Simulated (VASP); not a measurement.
# HC16 (a cell with a defect) in VASP: a series of runs

Runs on HC16 (a cell with a defect). Level: LDA. Tasks: single point.

Program: VASP 6.6.1. These are calculated values, not measurements. Logs are shortened: lines on timing, memory, paths and dates and some standing lists are left out, and cuts for length are marked.

**1. The cell of the first run**

The cell holds a defect, 17 atoms: a = 5.049 Å, b = 5.049 Å, c = 5.049 Å, α = 60.00°, β = 60.00°, γ = 60.00°.

**2. Single point, LDA**

File INCAR:

```
SYSTEM = HC16
ALGO = Normal
EDIFF = 1E-7
ENCUT = 520
ISIF = 2
ISMEAR = -1
LASPH = .True.
LCHARG = .False.
LREAL = Auto
LWAVE = .False.
NBANDS = 46
NELECT = 64.0
NELM = 60
PREC = Accurate
SIGMA = 0.02
```

File KPOINTS:

```
k-points
0
Gamma
  3 3 3
  0 0 0
```

File POSCAR:

```
HC16
1.0
    0.0000000000      3.5700000000      3.5700000000
    3.5700000000      0.0000000000      3.5700000000
    3.5700000000      3.5700000000      0.0000000000
C H
16 1
Direct
    0.0095148524     -0.0009143106      0.0075807534
    0.1312566406      0.1231847743      0.1350614506
    0.0028835845     -0.0014620881      0.5090513896
    0.1273639684      0.1215369109      0.6351930413
    0.0018449947      0.4987314247      0.0071768877
    0.1021001871      0.6347105883      0.1377073828
   -0.0081019075      0.4998321675      0.5186409462
    0.1258602971      0.6253276869      0.6333287958
    0.5060879191     -0.0014788195      0.0065166292
    0.6400381437      0.1132340030      0.1320105359
    0.5045785961     -0.0033259996      0.5103096219
    0.6290483992      0.1228163435      0.6333092090
    0.5298463378      0.4941042222     -0.0028478410
    0.6301048111      0.6246693551      0.1331049830
    0.5006957265      0.4968021728      0.5086536448
    0.6224247994      0.6242818335      0.6327702699
    0.3159244497      0.4027565351      0.2292791001
```

Potentials or basis: VASP PAW LDA potentials, release 64 (C, H).

The run is started by

```console
$ cat potpaw_LDA.64/C/POTCAR potpaw_LDA.64/H/POTCAR > POTCAR
$ mpirun -np 1 vasp_std > vasp.out
```

OUTCAR:

```text
SYSTEM = HC16
   EDIFF = 1E-7
   ENCUT = 520
   ISIF = 2
   ISMEAR = -1
   LASPH = .True.
   LREAL = Auto
   NELECT = 64.0
   NELM = 60
   PREC = Accurate

 ion  position               nearest neighbor table
   1  0.010  0.999  0.008-   6 1.51  10 1.52   4 1.54   2 1.54
   2  0.131  0.123  0.135-   1 1.54   3 1.54   9 1.55   5 1.55
   3  0.003  0.999  0.509-   8 1.54   4 1.54  12 1.54   2 1.54
   4  0.127  0.122  0.635-   1 1.54   3 1.54  11 1.56   7 1.56
   5  0.002  0.499  0.007-   6 1.52  14 1.53   8 1.54   2 1.55
   6  0.102  0.635  0.138-  17 1.20   1 1.51   5 1.52   7 1.57  13 1.76
   7  0.992  0.500  0.519-  16 1.52   8 1.54   4 1.56   6 1.57
   8  0.126  0.625  0.633-   3 1.54   5 1.54   7 1.54  15 1.55
   9  0.506  0.999  0.007-  12 1.54  14 1.54  10 1.54   2 1.55
  10  0.640  0.113  0.132-   1 1.52   9 1.54  11 1.56  13 1.57
  11  0.505  0.997  0.510-  16 1.54  12 1.54   4 1.56  10 1.56
  12  0.629  0.123  0.633-   9 1.54  11 1.54   3 1.54  15 1.54
  13  0.530  0.494  0.997-  17 1.20  16 1.51  14 1.52  10 1.57   6 1.76
  14  0.630  0.625  0.133-  13 1.52   5 1.53   9 1.54  15 1.55
  15  0.501  0.497  0.509-  16 1.54  12 1.54   8 1.55  14 1.55
  16  0.622  0.624  0.633-  13 1.51   7 1.52  11 1.54  15 1.54
  17  0.316  0.403  0.229-   6 1.20  13 1.20

  LATTYP: Found a face centered cubic cell.
 ALAT       =     7.1400000000

  Lattice vectors:

 A1 = (   0.0000000000,   3.5700000000,   3.5700000000)
 A2 = (   3.5700000000,   0.0000000000,   3.5700000000)
 A3 = (   3.5700000000,   3.5700000000,   0.0000000000)

Analysis of symmetry for initial positions (statically):
=====================================================================
 Subroutine PRICEL returns:
 Original cell was already a primitive cell.

 Routine SETGRP: Setting up the symmetry group for a
 face centered cubic supercell.

 Subroutine GETGRP returns: Found  1 space group operations
 (whereof  1 operations were pure point group operations)
 out of a pool of 48 trial point group operations.

The static configuration has the point symmetry C_1 .

Analysis of symmetry for dynamics (positions and initial velocities):
=====================================================================
 Subroutine PRICEL returns:
 Original cell was already a primitive cell.

 Routine SETGRP: Setting up the symmetry group for a
 face centered cubic supercell.
[... 125 lines left out ...]
   LREAL  =      T    real-space projection
   EDIFFG = 0.1E-05   stopping-criterion for IOM
   NSW    =      0    number of steps for IOM
   IBRION =     -1    ionic relax: 0-MD 1-quasi-New 2-CG
   NFREE  =      0    steps in history (QN), initial steepest desc. (CG)
   ISIF   =      2    stress and relaxation
   ISYM   =      2    0-nonsym 1-usesym 2-fastsym
   POTIM  = 0.5000    time-step for ionic-motion
   TEBEG  =    0.0;   TEEND  =   0.0 temperature during run
   PSTRESS=    0.0 pullay stress
   NELECT =      64.0000    total number of electrons
   NUPDOWN=      -1.0000    fix difference up-down
   EMIN   =  10.00;   EMAX   =-10.00  energy-range for DOS
   EFERMI =   0.00;   METHOD = LEGACY
   ISMEAR =    -1;   SIGMA  =   0.02  broadening in eV -4-tet -1-fermi 0-gaus
   EFERMI_NEDOS =   21; number of points for ismear=-14 and -15
   IALGO  =     38    algorithm
   IMIX   =      4    mixing-type and parameters
     AMIX     =   0.40;   BMIX     =  1.00
     AMIX_MAG =   1.60;   BMIX_MAG =  1.00
  volume/ion in A,a.u.               =       5.35        36.12
  Fermi-wavevector in a.u.,A,eV,Ry     =   1.455872  2.751200 28.838420  2.119564
  Thomas-Fermi vector in A             =   2.572856
   LORBIT       =      0    0 simple, 1 ext, 2 COOP (PROOUT), +10 PAW based schemes
   GGA     = CA    functional components
   LHFCALC =     F    Hartree Fock is set to
   AEXX    =    0.0000 exact exchange contribution
   IVDW    =     0    specifies the selected vdW correction
   LEPSILON=     F    determine dielectric tensor
   LRPA    =     F    only Hartree local field effects (RPA)
 non-spin polarized calculation
  energy-cutoff  :      520.00
  volume of cell :       91.00
 maximum number of plane-waves:      2453
 NGX is ok and might be reduce to    40

 number of electron      64.0000000 magnetization

 Free energy of the ion-electron system (eV)
  ---------------------------------------------------
  ext. energy  EPLUGINS =         0.00000000
  ---------------------------------------------------
  free energy    TOTEN  =      -172.07130059 eV

  energy without entropy =     -172.07130059  energy(sigma->0) =     -172.07130059

 E-fermi :  10.3592     XC(G=0): -13.4944

 val. band max:        9.8937632938   @ k =   0.0000   0.0000   0.0000
 cond. band min:      12.7327544284   @ k =   0.0000   0.0000   0.0000
 fundamental gap:      2.8389911345
 Fermi energy:        10.3591637599

 k-point     1 :       0.0000    0.0000    0.0000
  band No.  band energies     occupation
      1     -11.8358      2.00000
      2      -6.7483      2.00000
      3      -5.7842      2.00000
      4      -5.7091      2.00000
      5      -5.6583      2.00000
      6      -4.7071      2.00000
[... 647 lines left out ...]
     43      19.0611      0.00000
     44      19.4458      0.00000
 [bands above 44 left out]

------------------------ aborting loop because EDIFF is reached ----------------------------------------

  FORCE on cell =-STRESS in cart. coord.  units (eV):
  Direction    XX          YY          ZZ          XY          YZ          ZX
  --------------------------------------------------------------------------------------
  -------------------------------------------------------------------------------------
  Total      -14.2561016    -14.4702892    -14.4463099     -2.1939288      1.5988173     -2.2446480
  in kB     -251.0017335   -254.7728518   -254.3506580    -38.6276659     28.1497658    -39.5206594
  external PRESSURE =    -253.3750811 kB  Pullay stress =       0.0000000 kB

 VOLUME and BASIS-vectors are now :
 -----------------------------------------------------------------------------
  energy-cutoff  :      520.00
  volume of cell :       91.00
      direct lattice vectors                 reciprocal lattice vectors
     0.000000000  3.570000000  3.570000000    -0.140056022  0.140056022  0.140056022
     3.570000000  0.000000000  3.570000000     0.140056022 -0.140056022  0.140056022
     3.570000000  3.570000000  0.000000000     0.140056022  0.140056022 -0.140056022

 POSITION                                       TOTAL-FORCE (eV/Angst)
 -----------------------------------------------------------------------------------
      3.59380      0.06103      3.60070        -0.004478      0.008084      0.023315
      0.92194      0.95076      0.90836        -0.001896      0.002458      0.007625
      5.38209      1.82761      3.57507         0.000189      0.001140     -0.000472
      2.70153      2.72233      0.88858        -0.005794      0.003934      0.010680
      1.80609      0.03221      1.78706        -0.014856      0.002024      0.000502
      2.75753      0.85611      2.63041         0.014350     -0.039843      0.006764
[... 9 lines left out ...]
      4.48768      4.48105      4.45074         0.000622     -0.025690     -0.005046
      2.25637      1.94638      2.56569        -0.000549      0.053102     -0.053909
 -----------------------------------------------------------------------------------
    total drift:                                0.005847      0.004184      0.007502

  FREE ENERGIE OF THE ION-ELECTRON SYSTEM (eV)
  ---------------------------------------------------
  free  energy   TOTEN  =      -172.0713005896 eV

  energy  without entropy=     -172.0713005896  energy(sigma->0) =     -172.07130059
```

Wall time 57 s (1 thread of AMD EPYC 9R45 (Zen 5), shared host); peak memory 0.17 GiB.

What came out:

```
Free energy   : -172.0713 eV
Largest force : 0.076 eV/Å
```

Forces in eV/Å, atoms in the order of the input:
```
C   -0.004  0.008  0.023
C   -0.002  0.002  0.008
C    0.000  0.001  0.000
C   -0.006  0.004  0.011
C   -0.015  0.002  0.001
C    0.014 -0.040  0.007
C   -0.011  0.018 -0.004
C    0.000  0.005  0.007
C    0.002 -0.005 -0.004
C    0.005  0.001 -0.016
C    0.004 -0.005 -0.006
C    0.003 -0.001  0.000
C   -0.014 -0.006  0.038
C    0.019 -0.004  0.002
C    0.005 -0.009 -0.009
C    0.001 -0.026 -0.005
H   -0.001  0.053 -0.054
```

Levels at points of the mesh, in eV from the Fermi level:
```csv
k point,band 30,band 31,band 32,band 33,band 34,band 35
"(0.00, 0.00, 0.00)",-0.75,-0.60,-0.47,2.37,2.62,3.79
```

Caveat: the k points lie up to 0.51 Å⁻¹ apart; the cell carries a net charge on a neutralising background, which shifts energy and pressure; the cell is charged against a uniform background, so pressure and absolute levels hang on convention.

**3. Single point, LDA**

File INCAR:

```
PREC = Accurate
ENCUT = 520
EDIFF = 1E-6
ISMEAR = -1
SIGMA = 0.02
LREAL = Auto
LASPH = True
NELM = 60
ALGO = Normal
ISIF = 2
LWAVE = False
LCHARG = True
LELF = True
LVHAR = True
NBANDS = 46
NELECT = 64.0
```

File KPOINTS:

```
Automatic mesh
0
Gamma
  3 3 3
```

File POSCAR:

```
HC16
1.0
    0.0000000000      3.5700000000      3.5700000000
    3.5700000000      0.0000000000      3.5700000000
    3.5700000000      3.5700000000      0.0000000000
C H
16 1
Direct
    0.0005147743     -0.0051675874     -0.0079298415
    0.1310818451      0.0956250826      0.1277517533
    0.0009670668      0.0026638773      0.4923387481
    0.1283918312      0.1243611500      0.6164649215
   -0.0094112023      0.5223439325     -0.0121868402
    0.1265147005      0.6229979707      0.1179719969
   -0.0001148718      0.4991517926      0.4917689615
    0.1255029809      0.6331938980      0.6062505716
    0.5118673312     -0.0147804532     -0.0070058515
    0.6266731083      0.1190104581      0.1185270655
    0.5024185669     -0.0039636663      0.4917214489
    0.6286169548      0.1205067190      0.6146726390
    0.5020229364      0.4937484711     -0.0099855142
    0.6260948986      0.6155839078      0.1173902801
    0.5038254398      0.4977161693      0.4897315070
    0.6266895722      0.6221738884      0.6160091168
    0.2218699471      0.3097699195      0.8929102672
```

Potentials or basis: VASP PAW LDA potentials, release 64 (C, H).

The run is started by

```console
$ cat potpaw_LDA.64/C/POTCAR potpaw_LDA.64/H/POTCAR > POTCAR
$ mpirun -np 1 vasp_std > vasp.out
```

Run time: 52 s. Hardware: 1 thread of AMD EPYC 9R45 (Zen 5), shared host; peak memory 0.17 GiB.

It converged, with:

```
Free energy   : -172.0715 eV
Largest force : 0.047 eV/Å
```

Forces in eV/Å, atoms in the order of the input:
```
C    0.001 -0.016 -0.003
C    0.002  0.012 -0.023
C    0.017 -0.002  0.001
C    0.004  0.003  0.000
C    0.025 -0.016 -0.002
C   -0.002  0.010  0.009
C   -0.005 -0.003  0.001
C   -0.010  0.008  0.001
C    0.001 -0.002  0.006
C   -0.004 -0.002  0.000
C   -0.002 -0.001 -0.003
C    0.008  0.003  0.001
C    0.000 -0.001 -0.006
C    0.000  0.002 -0.006
C   -0.002 -0.002 -0.011
C    0.001 -0.001  0.002
H   -0.033  0.008  0.033
```

Levels at points of the mesh, in eV from the Fermi level:
| k point | band 30 | band 31 | band 32 | band 33 | band 34 | band 35 |
| --- | --- | --- | --- | --- | --- | --- |
| (0.00, 0.00, 0.00) | -0.74 | -0.58 | -0.45 | 2.43 | 2.61 | 3.81 |

Caveat: the k points lie up to 0.51 Å⁻¹ apart; the cell carries a net charge on a neutralising background, which shifts energy and pressure; the cell is charged against a uniform background, so pressure and absolute levels hang on convention.

**4. Single point, LDA**

File INCAR:

```
SYSTEM = HC16
ALGO = Normal
EDIFF = 1E-7
ENCUT = 520
ISIF = 2
ISMEAR = -1
LASPH = .TRUE.
LCHARG = .FALSE.
LREAL = Auto
LWAVE = .FALSE.
NBANDS = 46
NELECT = 64.0
NELM = 100
PREC = Accurate
SIGMA = 0.02
```

File KPOINTS:

```
k-points
0
G
  3 3 3
  0 0 0
```

File POSCAR:

```
HC16
1.0
    0.0000000000      3.5700000000      3.5700000000
    3.5700000000      0.0000000000      3.5700000000
    3.5700000000      3.5700000000      0.0000000000
C H
16 1
Direct
    0.0095148459     -0.0009142857      0.0075806723
    0.1312567227      0.1231847339      0.1350614846
    0.0028836134     -0.0014620448      0.5090514006
    0.1273640056      0.1215368347      0.6351931373
    0.0018449580      0.4987315126      0.0071768908
    0.1021001401      0.6347105042      0.1377074230
   -0.0081019608      0.4998322129      0.5186408964
    0.1258602241      0.6253277311      0.6333288515
    0.5060878151     -0.0014788515      0.0065166667
    0.6400382353      0.1132340336      0.1320105042
    0.5045785714     -0.0033259104      0.5103096639
    0.6290484594      0.1228162465      0.6333092437
    0.5298463585      0.4941040616     -0.0028477591
    0.6301049020      0.6246693277      0.1331049020
    0.5006957983      0.4968022409      0.5086535014
    0.6224247899      0.6242819328      0.6327701681
    0.3159245098      0.4027564426      0.2292791317
```

The run is started by

```console
$ cat potpaw_LDA.64/C/POTCAR potpaw_LDA.64/H/POTCAR > POTCAR
$ mpirun -np 1 vasp_std > vasp.out
```

Run time: 56 s. Hardware: 1 thread of AMD EPYC 9R45 (Zen 5), shared host; peak memory 0.17 GiB.

It converged, with:

| Property | Result |
| --- | --- |
| Free energy | -172.0713 eV |
| Largest force | 0.076 eV/Å |

Forces on the atoms (eV/Å):
```
C   -0.004  0.008  0.023
C   -0.002  0.002  0.008
C    0.000  0.001  0.000
C   -0.006  0.004  0.011
C   -0.015  0.002  0.000
C    0.014 -0.040  0.007
C   -0.011  0.018 -0.004
C    0.000  0.005  0.007
C    0.002 -0.005 -0.004
C    0.005  0.001 -0.016
C    0.004 -0.005 -0.006
C    0.003 -0.001  0.000
C   -0.014 -0.006  0.038
C    0.019 -0.004  0.002
C    0.005 -0.009 -0.009
C    0.001 -0.026 -0.005
H   -0.001  0.053 -0.054
```

Levels at points of the mesh, in eV from the Fermi level:
| k point | band 29 | band 30 | band 31 | band 32 | band 33 | band 34 | band 35 | band 36 |
| --- | --- | --- | --- | --- | --- | --- | --- | --- |
| (0.00, 0.00, 0.00) | -3.07 | -0.75 | -0.60 | -0.47 | 2.37 | 2.62 | 3.79 | 3.95 |

Caveat: the k points lie up to 0.51 Å⁻¹ apart; the cell carries a net charge on a neutralising background, which shifts energy and pressure; the cell is charged against a uniform background, so pressure and absolute levels hang on convention.
